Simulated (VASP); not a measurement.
# AlN in VASP: a series of runs, part 2 of 2

VASP 6.6.1. The steps go on from the part before.

## (4) Single point, PBE+D3(BJ) (layers slid over each other)

Input file INCAR:

```
SYSTEM = AlN
ALGO = Normal ; DIPOL = 0.5 0.5 0.374
EDIFF = 1E-6 ; ENCUT = 520
GGA = PE ; GGA_COMPAT = .False.
IDIPOL = 3 ; ISIF = 2
ISMEAR = 0 ; IVDW = 12
LASPH = .True. ; LCHARG = .False.
LDIPOL = .True. ; LREAL = .False.
LWAVE = .False. ; NBANDS = 16
NELM = 120 ; NELMDL = -8
PREC = Accurate ; SIGMA = 0.05
```

Input file KPOINTS:

```
k-points
0
Gamma
  9 9 1
  0 0 0
```

Input file POSCAR:

```
AlN
1.0
    3.1214342214      0.0000000000      0.0000000000
   -1.5607171107      2.7032413320      0.0000000000
    0.0000000000      0.0000000000     17.5000000000
Al N
2 2
Direct
    0.3333333333      0.6666666667      0.2571428571
    0.8333333333      1.0000000000      0.4914285714
    0.6666666667      0.3333333333      0.2571428571
    0.5000000000      1.3333333333      0.4914285714
```

Potentials or basis: VASP PAW PBE potentials, release 64 (Al, N).

Started as:

```bash
cat potpaw_PBE.64/Al/POTCAR potpaw_PBE.64/N/POTCAR > POTCAR
mpirun -np 1 vasp_std > vasp.out
```

OUTCAR:

```text
SYSTEM = AlN
   EDIFF = 1E-6
   ENCUT = 520
   GGA = PE
   ISIF = 2
   ISMEAR = 0
   IVDW = 12
   LASPH = .True.
   LREAL = .False.
   NELM = 120
   NELMDL = -8
   PREC = Accurate
 IVDW          = 12

 ion  position               nearest neighbor table
   1  0.333  0.667  0.257-   3 1.80   3 1.80   3 1.80
   2  0.833  0.000  0.491-   4 1.80   4 1.80   4 1.80
   3  0.667  0.333  0.257-   1 1.80   1 1.80   1 1.80
   4  0.500  0.333  0.491-   2 1.80   2 1.80   2 1.80

  LATTYP: Found a hexagonal cell.
 ALAT       =     3.1214342214
 C/A-ratio  =     5.6063971747

  Lattice vectors:

 A1 = (   3.1214342214,   0.0000000000,   0.0000000000)
 A2 = (  -1.5607171107,   2.7032413320,   0.0000000000)
 A3 = (   0.0000000000,   0.0000000000,  17.5000000000)

Analysis of symmetry for initial positions (statically):
=====================================================================
 Subroutine PRICEL returns:
 Original cell was already a primitive cell.

 Routine SETGRP: Setting up the symmetry group for a
 hexagonal supercell.

 Subroutine GETGRP returns: Found  2 space group operations
 (whereof  1 operations were pure point group operations)
 out of a pool of 24 trial point group operations.

The static configuration has the point symmetry C_1 .
 The point group associated with its full space group is S_2 .

Analysis of symmetry for dynamics (positions and initial velocities):
=====================================================================
 Subroutine PRICEL returns:
 Original cell was already a primitive cell.

 Routine SETGRP: Setting up the symmetry group for a
 hexagonal supercell.

 Subroutine GETGRP returns: Found  2 space group operations
 (whereof  1 operations were pure point group operations)
 out of a pool of 24 trial point group operations.

The dynamic configuration has the point symmetry C_1 .
 The point group associated with its full space group is S_2 .

 Subroutine INISYM returns: Found  2 space group operations
[... 129 lines left out ...]
   IVDW    =    12    specifies the selected vdW correction
   LEPSILON=     F    determine dielectric tensor
   LRPA    =     F    only Hartree local field effects (RPA)
 non-spin polarized calculation
 Gauss-broadening in eV      SIGMA  =   0.05
  energy-cutoff  :      520.00
  volume of cell :      147.66
 maximum number of plane-waves:      4006
   NGX = 11   NGY = 11   NGZ = 65

 dipolmoment           0.000000      0.000000      0.000118 electrons x Angstroem

 number of electron      15.9999998 magnetization

 dipolmoment           0.000000      0.000000     -0.000002 electrons x Angstroem

 Free energy of the ion-electron system (eV)
  ---------------------------------------------------
  ext. energy  EPLUGINS =         0.00000000
  ---------------------------------------------------
  free energy    TOTEN  =       -27.74137435 eV

  energy without entropy =      -27.74137435  energy(sigma->0) =      -27.74137435

 E-fermi :  -1.7497     XC(G=0):  -4.3077

 val. band max:       -1.9870678876   @ k =   0.3333   0.3333   0.0000
 cond. band min:       0.4217382439   @ k =   0.0000   0.0000   0.0000
 fundamental gap:      2.4088061315
 Fermi energy:        -1.7497287968

 k-point     1 :       0.0000    0.0000    0.0000
  band No.  band energies     occupation
      1     -15.8221      2.00000
      2     -15.7764      2.00000
      3      -4.7224      2.00000
      4      -4.0325      2.00000
      5      -2.8168      2.00000
      6      -2.8137      2.00000
[... 433 lines left out ...]
      3      -6.4783      2.00000
      4      -6.3892      2.00000
      5      -3.8923      2.00000
      6      -3.8658      2.00000
[... 8 lines left out ...]
     15       6.7150      0.00000
     16       7.6905      0.00000

 [... further k-points ...]

------------------------ aborting loop because EDIFF is reached ----------------------------------------

 vacuum level on the upper side and lower side of the slab       (xc-potential included)        -0.143        -0.146

 Edisp (eV)   -0.48532

 E8    (eV) :    -0.1937

  FORCE on cell =-STRESS in cart. coord.  units (eV):
  Direction    XX          YY          ZZ          XY          YZ          ZX
  --------------------------------------------------------------------------------------
  -------------------------------------------------------------------------------------
  Total      -0.14553    -0.17574    -0.31069     0.03225     0.03507    -0.07732
  in kB      -1.57898    -1.90678    -3.37100     0.34992     0.38052    -0.83896
  external pressure =       -2.29 kB  Pullay stress =        0.00 kB

 VOLUME and BASIS-vectors are now :
 -----------------------------------------------------------------------------
  energy-cutoff  :      520.00
  volume of cell :      147.66
      direct lattice vectors                 reciprocal lattice vectors
     3.121434221  0.000000000  0.000000000     0.320365553  0.184963138  0.000000000
    -1.560717111  2.703241332  0.000000000     0.000000000  0.369926276  0.000000000
     0.000000000  0.000000000 17.500000000     0.000000000  0.000000000  0.057142857

 POSITION                                       TOTAL-FORCE (eV/Angst)
 -----------------------------------------------------------------------------------
     -0.00000      1.80216      4.50000        -0.002985     -0.005093      0.082862
      2.60120      0.00000      8.60000         0.002985      0.005093     -0.082862
      1.56072      0.90108      4.50000         0.021832     -0.003454     -0.014886
      1.04048      0.90108      8.60000        -0.021832      0.003454      0.014886
 -----------------------------------------------------------------------------------
    total drift:                               -0.000000      0.000000     -0.000049

  FREE ENERGIE OF THE ION-ELECTRON SYSTEM (eV)
  ---------------------------------------------------
  free  energy   TOTEN  =       -28.2266897860 eV

  energy  without entropy=      -28.2266897860  energy(sigma->0) =      -28.22668979

 vacuum level on the upper side and lower side of the slab         3.108         3.107
```

Run time: 2.8 min. Hardware: 1 thread of Intel Xeon 8259CL, shared host; peak memory 0.31 GiB.

What came out:

* Free energy: -28.2267 eV
* Largest force: 0.083 eV/Å
* Band gap on the k mesh: 2.41 eV (least direct gap 3.23 eV)
* Dispersion energy per atom: -0.121 eV

Forces in eV/Å, atoms in the order of the input:
```
Al  -0.003 -0.005  0.083
Al   0.003  0.005 -0.083
N    0.022 -0.003 -0.015
N   -0.022  0.003  0.015
```

Caveat: the cell differs from its parent crystal (layers slid over each other).

## (5) Overview

| cell | gap on the mesh (eV) | largest force (eV/Å) |
| --- | --- | --- |
| as given, atomic positions A | 2.46 | 0.10 |
| as given, atomic positions B | 2.52 | 0.14 |
| as given, atomic positions C | 2.41 | 0.08 |

Alike in all rows: task single point; level PBE+D3(BJ); potentials or basis VASP PAW PBE potentials, release 64 (Al, N); no spin polarisation; k mesh 9 × 9 × 1; cutoff (eV) 520; smearing gaussian 0.05 eV.

Total energies depend on the potentials used, so only differences within one code and one set of settings carry meaning.
